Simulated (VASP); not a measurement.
# P4C (Ccce) in VASP: single point with PBE

Aim: the single point of P4C with PBE.

All numbers are computed with VASP 6.6.1; they aren't measurements. Logs are shortened: lines on timing, memory, paths and dates and some standing lists are left out, and cuts for length are marked.

## Step 1: The cell of the first run

The structure is orthorhombic, space group Ccce (No. 68). Conventional cell: a = 5.932 Å, b = 9.585 Å, c = 4.799 Å, α = 90.00°, β = 90.00°, γ = 90.00°. P (site symmetry 1) has 1 C at 1.94 Å and 4 P at 2.34 to 2.49 Å within 2.6 Å. C (site symmetry 222) has 4 P at 1.94 Å within 2.6 Å.

The cell was generated, and may not be a known phase.

## Step 2: Single point, PBE

File INCAR:

```
PREC = Accurate
ENCUT = 600
EDIFF = 1E-6
ISMEAR = 0
SIGMA = 0.2
LREAL = F
LASPH = T
NELM = 120
ALGO = Normal
ISIF = 2
LWAVE = F
LCHARG = T
GGA = PE
LELF = T
LVHAR = T
NBANDS = 35
GGA_COMPAT = F
```

File KPOINTS:

```
regular mesh
0
Gamma
  3 3 3
```

File POSCAR:

```
P4C
1.0
    2.9660536849     -4.7925648016      0.0000000000
    2.9660536849      4.7925648016      0.0000000000
    0.0000000000      0.0000000000      4.7994558835
P C
8 2
Direct
    0.1233539299      0.3788865975      0.4511671208
    0.6211134025      0.8766460701      0.5488328792
    0.3788865975      0.1233539299      0.5488328792
    0.8766460701      0.6211134025      0.4511671208
    0.8788865975      0.6233539299      0.9511671208
    0.3766460701      0.1211134025      0.0488328792
    0.6233539299      0.8788865975      0.0488328792
    0.1211134025      0.3766460701      0.9511671208
    0.5000000000      0.5000000000      0.0000000000
    0.0000000000      0.0000000000      0.5000000000
```

Potentials or basis: VASP PAW PBE potentials, release 64 (P, C).

Launch:

```console
cat potpaw_PBE.64/P/POTCAR potpaw_PBE.64/C/POTCAR > POTCAR
mpirun -np 1 vasp_std > vasp.out
```

OUTCAR:

```text
PREC = Accurate
   ENCUT = 600
   EDIFF = 1E-6
   ISMEAR = 0
   LREAL = F
   LASPH = T
   NELM = 120
   ISIF = 2
   GGA = PE

 ion  position               nearest neighbor table
   1  0.123  0.379  0.451-  10 1.94   4 2.34   8 2.40   8 2.40   3 2.49
   2  0.621  0.877  0.549-  10 1.94   3 2.34   7 2.40   7 2.40   4 2.49
   3  0.379  0.123  0.549-  10 1.94   2 2.34   6 2.40   6 2.40   1 2.49
   4  0.877  0.621  0.451-  10 1.94   1 2.34   5 2.40   5 2.40   2 2.49
   5  0.879  0.623  0.951-   9 1.94   8 2.34   4 2.40   4 2.40   7 2.49
   6  0.377  0.121  0.049-   9 1.94   7 2.34   3 2.40   3 2.40   8 2.49
   7  0.623  0.879  0.049-   9 1.94   6 2.34   2 2.40   2 2.40   5 2.49
   8  0.121  0.377  0.951-   9 1.94   5 2.34   1 2.40   1 2.40   6 2.49
   9  0.500  0.500  0.000-   5 1.94   6 1.94   7 1.94   8 1.94
  10  0.000  0.000  0.500-   1 1.94   2 1.94   3 1.94   4 1.94

  LATTYP: Found a base centered orthorhombic cell.
 ALAT       =     5.9321073698
 B/A-ratio  =     1.6158051441
 C/A-ratio  =     0.8090642303

  Lattice vectors:

 A1 = (   2.9660536849,  -4.7925648016,   0.0000000000)
 A2 = (   2.9660536849,   4.7925648016,   0.0000000000)
 A3 = (   0.0000000000,   0.0000000000,   4.7994558835)

Analysis of symmetry for initial positions (statically):
=====================================================================
 Subroutine PRICEL returns:
 Original cell was already a primitive cell.

 Routine SETGRP: Setting up the symmetry group for a
 base centered orthorhombic supercell.

 Subroutine GETGRP returns: Found  8 space group operations
 (whereof  4 operations were pure point group operations)
 out of a pool of  8 trial point group operations.

The static configuration has the point symmetry D_2 .
 The point group associated with its full space group is D_2h.

Analysis of symmetry for dynamics (positions and initial velocities):
=====================================================================
 Subroutine PRICEL returns:
 Original cell was already a primitive cell.

 Routine SETGRP: Setting up the symmetry group for a
 base centered orthorhombic supercell.

 Subroutine GETGRP returns: Found  8 space group operations
 (whereof  4 operations were pure point group operations)
 out of a pool of  8 trial point group operations.

The dynamic configuration has the point symmetry D_2 .
 The point group associated with its full space group is D_2h.

 Subroutine INISYM returns: Found  8 space group operations
 (whereof  4 operations are pure point group operations),
 and found     1 'primitive' translations

[... 105 lines left out ...]
   NUPDOWN=      -1.0000    fix difference up-down
   EMIN   =  10.00;   EMAX   =-10.00  energy-range for DOS
   EFERMI =   0.00;   METHOD = LEGACY
   ISMEAR =     0;   SIGMA  =   0.20  broadening in eV -4-tet -1-fermi 0-gaus
   EFERMI_NEDOS =   21; number of points for ismear=-14 and -15
   IALGO  =     38    algorithm
   IMIX   =      4    mixing-type and parameters
     AMIX     =   0.40;   BMIX     =  1.00
     AMIX_MAG =   1.60;   BMIX_MAG =  1.00
  volume/ion in A,a.u.               =      13.64        92.08
  Fermi-wavevector in a.u.,A,eV,Ry     =   1.155666  2.183892 18.171442  1.335563
  Thomas-Fermi vector in A             =   2.292292
   LORBIT       =      0    0 simple, 1 ext, 2 COOP (PROOUT), +10 PAW based schemes
   GGA     = PE    functional components
   LHFCALC =     F    Hartree Fock is set to
   AEXX    =    0.0000 exact exchange contribution
   IVDW    =     0    specifies the selected vdW correction
   LEPSILON=     F    determine dielectric tensor
   LRPA    =     F    only Hartree local field effects (RPA)
 non-spin polarized calculation
 Gauss-broadening in eV      SIGMA  =   0.20
  energy-cutoff  :      600.00
  volume of cell :      136.45
 maximum number of plane-waves:      4565
 NGX is ok and might be reduce to    48

 number of electron      48.0000001 magnetization

 Free energy of the ion-electron system (eV)
  ---------------------------------------------------
  ext. energy  EPLUGINS =         0.00000000
  ---------------------------------------------------
  free energy    TOTEN  =       -52.98326987 eV

  energy without entropy =      -52.93116065  energy(sigma->0) =      -52.95721526

 E-fermi :   8.7117     XC(G=0): -11.1407

 val. band max:        8.6739560659   @ k =  -0.3333   0.3333   0.0000
 cond. band min:       8.7534984941   @ k =   0.3333   0.0000   0.3333
 fundamental gap:      0.0795424282
 Fermi energy:         8.7116977011

 k-point     1 :       0.0000    0.0000    0.0000
  band No.  band energies     occupation
      1      -8.4111      2.00000
      2      -5.4055      2.00000
      3      -4.7903      2.00000
      4      -4.0231      2.00000
      5      -2.9721      2.00000
      6      -2.0296      2.00000
[... 293 lines left out ...]
     34      13.5203      0.00000
     35      14.1428      0.00000

------------------------ aborting loop because EDIFF is reached ----------------------------------------

  FORCE on cell =-STRESS in cart. coord.  units (eV):
  Direction    XX          YY          ZZ          XY          YZ          ZX
  --------------------------------------------------------------------------------------
  -------------------------------------------------------------------------------------
  Total       -0.0390668      0.0311501     -0.0282095      0.0000000      0.0000000      0.0000000
  in kB       -0.4587215      0.3657636     -0.3312353      0.0000000      0.0000000      0.0000000
  external PRESSURE =      -0.1413978 kB  Pullay stress =       0.0000000 kB

 VOLUME and BASIS-vectors are now :
 -----------------------------------------------------------------------------
  energy-cutoff  :      600.00
  volume of cell :      136.45
      direct lattice vectors                 reciprocal lattice vectors
     2.966053685 -4.792564802  0.000000000     0.168574157 -0.104328271  0.000000000
     2.966053685  4.792564802  0.000000000     0.168574157  0.104328271  0.000000000
     0.000000000  0.000000000  4.799455884     0.000000000  0.000000000  0.208356952

 POSITION                                       TOTAL-FORCE (eV/Angst)
 -----------------------------------------------------------------------------------
      1.48967      1.22466      2.16536        -0.027243      0.021088     -0.000918
      4.44244      1.22466      2.63410         0.027243      0.021088      0.000918
      1.48967     -1.22466      2.63410        -0.027243     -0.021088      0.000918
      4.44244     -1.22466      2.16536         0.027243     -0.021088     -0.000918
      4.45573     -1.22466      4.56508        -0.027243     -0.021088     -0.000918
      1.47638     -1.22466      0.23437         0.027243     -0.021088      0.000918
      4.45573      1.22466      0.23437        -0.027243      0.021088      0.000918
      1.47638      1.22466      4.56508         0.027243      0.021088     -0.000918
      2.96605      0.00000      0.00000         0.000000     -0.000000      0.000000
      0.00000      0.00000      2.39973         0.000000     -0.000000      0.000000
 -----------------------------------------------------------------------------------
    total drift:                                0.000000     -0.000000      0.000000

  FREE ENERGIE OF THE ION-ELECTRON SYSTEM (eV)
  ---------------------------------------------------
  free  energy   TOTEN  =       -52.9832698723 eV

  energy  without entropy=      -52.9311606479  energy(sigma->0) =      -52.95721526
```

OSZICAR:

```text
N       E                     dE             d eps       ncg     rms          rms(c)
DAV:   1     0.179971778409E+03    0.17997E+03   -0.23127E+04   560   0.137E+03
DAV:   2    -0.405583017482E+02   -0.22053E+03   -0.20805E+03   694   0.214E+02
DAV:   3    -0.548328418019E+02   -0.14275E+02   -0.13722E+02   712   0.501E+01
DAV:   4    -0.551733495861E+02   -0.34051E+00   -0.33772E+00   696   0.855E+00
DAV:   5    -0.551818875283E+02   -0.85379E-02   -0.85234E-02   712   0.124E+00    0.170E+01
DAV:   6    -0.529859078854E+02    0.21960E+01   -0.11698E+01   705   0.160E+01    0.977E+00
DAV:   7    -0.529965970276E+02   -0.10689E-01   -0.24033E+00   608   0.700E+00    0.562E+00
DAV:   8    -0.530049012742E+02   -0.83042E-02   -0.45035E-01   656   0.277E+00    0.142E+00
DAV:   9    -0.529818028717E+02    0.23098E-01   -0.10087E-01   760   0.146E+00    0.307E-01
DAV:  10    -0.529832269164E+02   -0.14240E-02   -0.12257E-02   664   0.478E-01    0.760E-02
DAV:  11    -0.529832703219E+02   -0.43405E-04   -0.31077E-04   744   0.804E-02    0.290E-02
DAV:  12    -0.529832694368E+02    0.88510E-06   -0.35315E-05   736   0.303E-02    0.126E-02
DAV:  13    -0.529832698723E+02   -0.43558E-06   -0.64240E-06   672   0.119E-02
   1 F= -.52983270E+02 E0= -.52957215E+02  d E =-.521092E-01
```

It took 47 s on 1 thread of Intel Xeon 8481C, shared host; peak memory 0.29 GiB.

What came out:

- Free energy: -52.9833 eV
- Pressure: 0.0 GPa
- Largest force: 0.034 eV/Å
- Band gap on the k mesh: zero (bands 24 and 25 overlap by 1.27 eV)

Forces on the atoms (eV/Å):
```
P   -0.027  0.021 -0.001
P    0.027  0.021  0.001
P   -0.027 -0.021  0.001
P    0.027 -0.021 -0.001
P   -0.027 -0.021 -0.001
P    0.027 -0.021  0.001
P   -0.027  0.021  0.001
P    0.027  0.021 -0.001
C    0.000  0.000  0.000
C    0.000  0.000  0.000
```

Stress tensor (GPa, compression positive):
```
-0.05  0.00  0.00
 0.00  0.04  0.00
 0.00  0.00 -0.03
```

Levels at points of the mesh, in eV from the Fermi level:
| k point | band 22 | band 23 | band 24 | band 25 | band 26 | band 27 |
| --- | --- | --- | --- | --- | --- | --- |
| (0.00, 0.00, 0.00) | -1.73 | -1.25 | 0.71 | 2.26 | 2.37 | 2.40 |

Caveat: the k points lie up to 0.44 Å⁻¹ apart, too coarse for converged energies and pressures of a metal.

The gap in the log of VASP goes by the Fermi energy; the results here count the filled bands.